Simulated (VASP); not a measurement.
# Be16H (a cell with a defect) in VASP: notebook

Be16H (a cell with a defect) is run at these levels: PBE; tasks: single point.

All numbers are computed with VASP 6.6.1; they aren't measurements. Logs are shortened: lines on timing, memory, paths and dates and some standing lists are left out, and cuts for length are marked.

**1. The cell of the first run**

The cell holds a defect, 17 atoms: a = 4.580 Å, b = 3.966 Å, c = 7.177 Å, α = 90.00°, β = 90.00°, γ = 90.00°.

**2. Single point, PBE**

The input, INCAR:

```
PREC     = Accurate       # precision mode
ENCUT    = 520            # plane-wave cutoff, eV
EDIFF    = 1E-6           # SCF threshold, eV
ISMEAR   = -1             # smearing method
SIGMA    = 0.1            # smearing width, eV
LREAL    = Auto         
LASPH    = True           # aspherical terms in the spheres
NELM     = 80             # most SCF steps
ALGO     = Normal         # electronic algorithm
ISIF     = 2              # what is computed and relaxed
LWAVE    = False          # write WAVECAR
LCHARG   = True           # write CHGCAR
GGA      = PE             # functional
LELF     = True           # ELF
LVHAR    = True         
NBANDS   = 30             # bands
```

The input, KPOINTS:

```
Automatic mesh
0
Gamma
  4 4 3
```

The input, POSCAR:

```
Be16H
1.0
   -2.2900000000     -3.9663960000      0.0000000000
    3.4350000000     -1.9831980000      0.0000000000
    0.0000000000      0.0000000000      7.1768600000
Be H
16 1
Direct
    0.7594591020      0.5052871451     -0.0140730069
    0.4948932030      0.3018647554      0.2530772511
    0.7402386920      0.5144822721      0.5237248602
    0.4888043810      0.3456075786      0.7685951795
    0.5066439637      0.0069329482      0.0003344081
    0.2233104141      0.8653510475      0.2597096780
    0.4639532421      0.0269149707      0.5124525210
    0.2240265429      0.8692636924      0.7293300970
    0.2200429014      0.5194754714      0.0008360202
   -0.0227383334      0.3350594517      0.2503880527
    0.2423197696      0.5393631070      0.5122713833
    0.0056980353      0.3448467251      0.7476110723
   -0.0153348138     -0.0138039952     -0.0164417308
    0.7561707559      0.8636189319      0.2443687072
   -0.0265251902      0.0100894657      0.4991458660
    0.7382741931      0.8230707139      0.7449915423
    0.4991637516      0.6636346408      0.3677513564
```

Potentials or basis: VASP PAW PBE potentials, release 64 (Be, H).

Started as:

```
$ cat potpaw_PBE.64/Be/POTCAR potpaw_PBE.64/H/POTCAR > POTCAR
$ mpirun -np 1 vasp_std > vasp.out
```

OUTCAR:

```text
PREC = Accurate
   ENCUT = 520
   EDIFF = 1E-6
   ISMEAR = -1
   LREAL = Auto
   LASPH = True
   NELM = 80
   ISIF = 2
   GGA = PE

 ion  position               nearest neighbor table
   1  0.759  0.505  0.986-   4 2.09   9 2.11  16 2.14  12 2.15  13 2.17  10 2.25   5 2.29  13 2.30
                             5 2.30  14 2.34
   2  0.495  0.302  0.253-  14 2.11   6 2.13   5 2.16   7 2.16  10 2.21   9 2.37  10 2.37  11 2.38

   3  0.740  0.514  0.524-  16 2.00  12 2.12   4 2.21  15 2.24  15 2.27  11 2.28  11 2.30   7 2.31
                            10 2.35
   4  0.489  0.346  0.769-   1 2.09   5 2.14   9 2.18   3 2.21  12 2.22  16 2.22   7 2.23   8 2.26
                            11 2.29  12 2.37  16 2.37
   5  0.507  0.007  0.000-   4 2.14   2 2.16  14 2.17  13 2.19  16 2.24   1 2.29   1 2.30   9 2.34
                             6 2.34
   6  0.223  0.865  0.260-   2 2.13  14 2.14  15 2.14  10 2.18   7 2.22  11 2.23   9 2.31  13 2.31
                             5 2.34  10 2.39
   7  0.464  0.027  0.512-   8 2.01   2 2.16  11 2.18   6 2.22   4 2.23  16 2.24  15 2.25  11 2.27
                             3 2.31  15 2.34
   8  0.224  0.869  0.729-   7 2.01  11 2.04  15 2.09  12 2.14  13 2.18  16 2.24   4 2.26  12 2.31
                            16 2.37
   9  0.220  0.519  0.001-   1 2.11  13 2.15  12 2.18   4 2.18  10 2.23   6 2.31   5 2.34   2 2.37
                            13 2.38
  10  0.977  0.335  0.250-  14 2.13   6 2.18  15 2.20   2 2.21   9 2.23   1 2.25  14 2.33   3 2.35
                            13 2.36   2 2.37  11 2.38   6 2.39
  11  0.242  0.539  0.512-   8 2.04  12 2.15   7 2.18   6 2.23  15 2.24   7 2.27   3 2.28   4 2.29
                             3 2.30  10 2.38   2 2.38
  12  0.006  0.345  0.748-   3 2.12   8 2.14   1 2.15  11 2.15   9 2.18  13 2.21   4 2.22  15 2.23
                            16 2.26   8 2.31   4 2.37
  13  0.985  0.986  0.984-   9 2.15  16 2.15   1 2.17   8 2.18   5 2.19  14 2.20  12 2.21   1 2.30
                             6 2.31  10 2.36   9 2.38
  14  0.756  0.864  0.244-   2 2.11  10 2.13   6 2.14  15 2.16   5 2.17  13 2.20  10 2.33   1 2.34

  15  0.973  0.010  0.499-   8 2.09   6 2.14  14 2.16  16 2.20  10 2.20  12 2.23  11 2.24   3 2.24
                             7 2.25   3 2.27   7 2.34
  16  0.738  0.823  0.745-   3 2.00   1 2.14  13 2.15  15 2.20   4 2.22   8 2.24   5 2.24   7 2.24
                            12 2.26   8 2.37   4 2.37
  17  0.499  0.664  0.368-

  LATTYP: Found a simple orthorhombic cell.
 ALAT       =     3.9663962620
 B/A-ratio  =     1.1547004875
 C/A-ratio  =     1.8094157835

  Lattice vectors:

 A1 = (  -3.4350000000,   1.9831980000,   0.0000000000)
 A2 = (  -2.2900000000,  -3.9663960000,   0.0000000000)
 A3 = (   0.0000000000,   0.0000000000,   7.1768600000)

Analysis of symmetry for initial positions (statically):
[... 167 lines left out ...]
   NUPDOWN=      -1.0000    fix difference up-down
   EMIN   =  10.00;   EMAX   =-10.00  energy-range for DOS
   EFERMI =   0.00;   METHOD = LEGACY
   ISMEAR =    -1;   SIGMA  =   0.10  broadening in eV -4-tet -1-fermi 0-gaus
   EFERMI_NEDOS =   21; number of points for ismear=-14 and -15
   IALGO  =     38    algorithm
   IMIX   =      4    mixing-type and parameters
     AMIX     =   0.40;   BMIX     =  1.00
     AMIX_MAG =   1.60;   BMIX_MAG =  1.00
  volume/ion in A,a.u.               =       7.67        51.75
  Fermi-wavevector in a.u.,A,eV,Ry     =   1.035573  1.956950 14.591049  1.072412
  Thomas-Fermi vector in A             =   2.169923
   LORBIT       =      0    0 simple, 1 ext, 2 COOP (PROOUT), +10 PAW based schemes
   GGA     = PE    functional components
   LHFCALC =     F    Hartree Fock is set to
   AEXX    =    0.0000 exact exchange contribution
   IVDW    =     0    specifies the selected vdW correction
   LEPSILON=     F    determine dielectric tensor
   LRPA    =     F    only Hartree local field effects (RPA)
 non-spin polarized calculation
  energy-cutoff  :      520.00
  volume of cell :      130.38
 maximum number of plane-waves:      3529
 NGX is ok and might be reduce to    36

 number of electron      33.0000000 magnetization

 Free energy of the ion-electron system (eV)
  ---------------------------------------------------
  ext. energy  EPLUGINS =         0.00000000
  ---------------------------------------------------
  free energy    TOTEN  =       -60.78589104 eV

  energy without entropy =      -60.70502787  energy(sigma->0) =      -60.74545945

 E-fermi :   7.3751     XC(G=0): -10.5767

 val. band max:        7.3698636757   @ k =   0.2500   0.0000   0.0000
 cond. band min:       7.4355669279   @ k =   0.0000   0.0000   0.0000
 fundamental gap:      0.0657032522
 Fermi energy:         7.3750804732

 k-point     1 :       0.0000    0.0000    0.0000
  band No.  band energies     occupation
      1      -5.0620      2.00000
      2      -2.9880      2.00000
      3      -2.1931      2.00000
      4      -0.0854      2.00000
      5       0.9509      2.00000
      6       1.4512      2.00000
[... 733 lines left out ...]
     27      13.0863      0.00000
     28      13.3107      0.00000

 [... further k-points ...]

 [bands above 28 left out]

------------------------ aborting loop because EDIFF is reached ----------------------------------------

  FORCE on cell =-STRESS in cart. coord.  units (eV):
  Direction    XX          YY          ZZ          XY          YZ          ZX
  --------------------------------------------------------------------------------------
  -------------------------------------------------------------------------------------
  Total        1.9958193      1.1456213      2.4921467     -0.9833481      0.2415844      0.3366941
  in kB       24.5265110     14.0784763     30.6258506    -12.0843091      2.9688169      4.1376147
  external PRESSURE =      23.0769459 kB  Pullay stress =       0.0000000 kB

 VOLUME and BASIS-vectors are now :
 -----------------------------------------------------------------------------
  energy-cutoff  :      520.00
  volume of cell :      130.38
      direct lattice vectors                 reciprocal lattice vectors
    -2.290000000 -3.966396000  0.000000000    -0.109170306 -0.189088533  0.000000000
     3.435000000 -1.983198000  0.000000000     0.218340611 -0.126059022  0.000000000
     0.000000000  0.000000000  7.176860000     0.000000000  0.000000000  0.139336702

 POSITION                                       TOTAL-FORCE (eV/Angst)
 -----------------------------------------------------------------------------------
     -0.00350     -4.01440      7.07586         0.307820      0.738995      1.069247
     -0.09640     -2.56160      1.81630         1.331648     -0.422634      0.015252
      0.07210     -3.95640      3.75870        -0.370815      0.271534     -1.357633
      0.06780     -2.62420      5.51610         0.069986      0.003010     -0.782403
     -1.13640     -2.02330      0.00240         0.098862      0.781479     -0.208250
      2.46110     -2.60190      1.86390        -0.492050     -0.072882     -0.907887
[... 9 lines left out ...]
      1.13660     -4.56060      5.34670         0.903762     -0.258849      0.338276
      1.13650     -3.29600      2.63930        -0.139673      0.126433      0.180247
 -----------------------------------------------------------------------------------
    total drift:                                0.001560     -0.000337      0.002023

  FREE ENERGIE OF THE ION-ELECTRON SYSTEM (eV)
  ---------------------------------------------------
  free  energy   TOTEN  =       -60.7858910424 eV

  energy  without entropy=      -60.7050278650  energy(sigma->0) =      -60.74545945
```

Wall time 90 s (1 thread of Intel Xeon 6975P-C (Granite Rapids), shared host); peak memory 0.26 GiB.

Results:

- Free energy: -60.7859 eV
- Pressure: 2.3 GPa
- Largest force: 1.918 eV/Å
- Band gap on the k mesh: zero (an odd number of electrons rules out a gap without spin polarisation)

Forces on the atoms (eV/Å):
```
Be   0.308  0.739  1.069
Be   1.332 -0.423  0.015
Be  -0.371  0.272 -1.358
Be   0.070  0.003 -0.782
Be   0.099  0.781 -0.208
Be  -0.492 -0.073 -0.908
Be  -0.245 -0.760 -0.331
Be  -0.683 -0.001  1.793
Be  -0.745 -0.683  0.174
Be   0.102 -0.579 -0.067
Be  -0.652  0.686 -0.557
Be   0.135  0.451  0.253
Be   0.655 -0.811  0.453
Be  -0.564  0.752  0.002
Be   0.287 -0.223 -0.066
Be   0.904 -0.259  0.338
H   -0.140  0.126  0.180
```

Stress tensor (GPa, compression positive):
```
 2.45 -1.21  0.41
-1.21  1.41  0.30
 0.41  0.30  3.06
```

Caveat: the k points lie up to 0.40 Å⁻¹ apart, too coarse for converged energies and pressures of a metal.

**3. Single point, PBE**

Changes to INCAR since step 2:

```diff
@@ -7,3 +7,3 @@
 LASPH    = True           # aspherical terms in the spheres
-NELM     = 80             # most SCF steps
+NELM     = 60             # most SCF steps
 ALGO     = Normal         # electronic algorithm
@@ -11,6 +11,4 @@
 LWAVE    = False          # write WAVECAR
-LCHARG   = True           # write CHGCAR
+LCHARG   = False          # write CHGCAR
 GGA      = PE             # functional
-LELF     = True           # ELF
-LVHAR    = True         
 NBANDS   = 30             # bands
```

The input, KPOINTS:

```
regular mesh
0
Gamma
  4 4 3
```

The input, POSCAR:

```
Be16H
1.0
   -2.2900000000     -3.9663960000      0.0000000000
    3.4350000000     -1.9831980000      0.0000000000
    0.0000000000      0.0000000000      7.1768600000
Be H
16 1
Direct
    0.7087775101      0.4821544390     -0.0086806765
    0.4361921371      0.3701542923      0.2469185688
    0.7156067440      0.4465617013      0.4669590880
    0.4503163523      0.3558732014      0.7474020672
    0.4495260800      0.0319693517     -0.0206078982
    0.2061654317      0.8398890360      0.2227993858
    0.4626153722      0.0564160705      0.4927503114
    0.2220233494      0.9083649112      0.7377321001
    0.2256245002      0.4948995940     -0.0147975577
   -0.0321871490      0.3504778541      0.2377502139
    0.1979911057      0.5037262393      0.4875251851
   -0.0550656043      0.3700144880      0.7180577578
   -0.0445985696      0.0090740249     -0.0208447706
    0.6861596518      0.8758677155      0.2357995001
   -0.0161444397      0.0177668801      0.4677254398
    0.7554524028      0.8441298406      0.7156890339
    0.4612387887      0.6894139232      0.3815178226
```

Potentials or basis: VASP PAW PBE potentials, release 64 (Be, H).

Started as:

```
$ cat potpaw_PBE.64/Be/POTCAR potpaw_PBE.64/H/POTCAR > POTCAR
$ mpirun -np 1 vasp_std > vasp.out
```

It took 2.6 min on 1 thread of Intel Xeon 8481C, shared host; peak memory 0.26 GiB.

It converged, with:

| Quantity | Value |
| --- | --- |
| Free energy | -60.3377 eV |
| Pressure | 3.3 GPa |
| Largest force | 1.945 eV/Å |
| Band gap on the k mesh | zero (an odd number of electrons rules out a gap without spin polarisation) |

Forces in eV/Å, atoms in the order of the input:
```
Be   0.720 -0.598 -0.199
Be  -0.989  0.024 -0.804
Be   1.267 -1.087  0.998
Be   0.213 -1.069 -0.749
Be  -1.050 -0.100  0.520
Be   0.493  0.177  0.219
Be  -0.888  0.966  0.013
Be  -1.042  1.063 -0.575
Be   1.223  0.347  0.056
Be  -0.064  0.040 -0.993
Be   0.691 -0.257  0.363
Be  -1.008  0.043  0.933
Be   0.051  0.011 -0.114
Be  -0.634 -0.757 -0.398
Be   0.035  0.471  0.639
Be   0.909  1.068  0.448
H    0.072 -0.341 -0.356
```

Stress tensor (GPa, compression positive):
```
 3.78 -0.59  0.41
-0.59  4.21  0.52
 0.41  0.52  1.97
```

Levels at points of the mesh, in eV from the Fermi level:
| k point | band 12 | band 13 | band 14 | band 15 | band 16 | band 17 | band 18 | band 19 | band 20 | band 21 |
| --- | --- | --- | --- | --- | --- | --- | --- | --- | --- | --- |
| (0.00, 0.00, 0.00) | -4.03 | -3.99 | -3.29 | -0.50 | -0.27 | 0.17 | 0.37 | 0.53 | 0.91 | 1.25 |
| (0.50, 0.00, 0.00) | -2.63 | -2.31 | -2.06 | -1.99 | -1.77 | -0.65 | -0.02 | 0.12 | 0.36 | 0.54 |
| (0.00, 0.50, 0.00) | -4.03 | -3.92 | -3.50 | -2.93 | -2.40 | 0.21 | 0.38 | 0.63 | 0.98 | 1.14 |
| (0.50, 0.50, 0.00) | -6.03 | -1.62 | -1.14 | -0.93 | -0.48 | 0.17 | 0.49 | 0.57 | 0.73 | 3.82 |

Caveat: the k points lie up to 0.40 Å⁻¹ apart, too coarse for converged energies and pressures of a metal; the atoms stand as in a frame of molecular dynamics.

The gap in the log of VASP goes by the Fermi energy; the results here count the filled bands.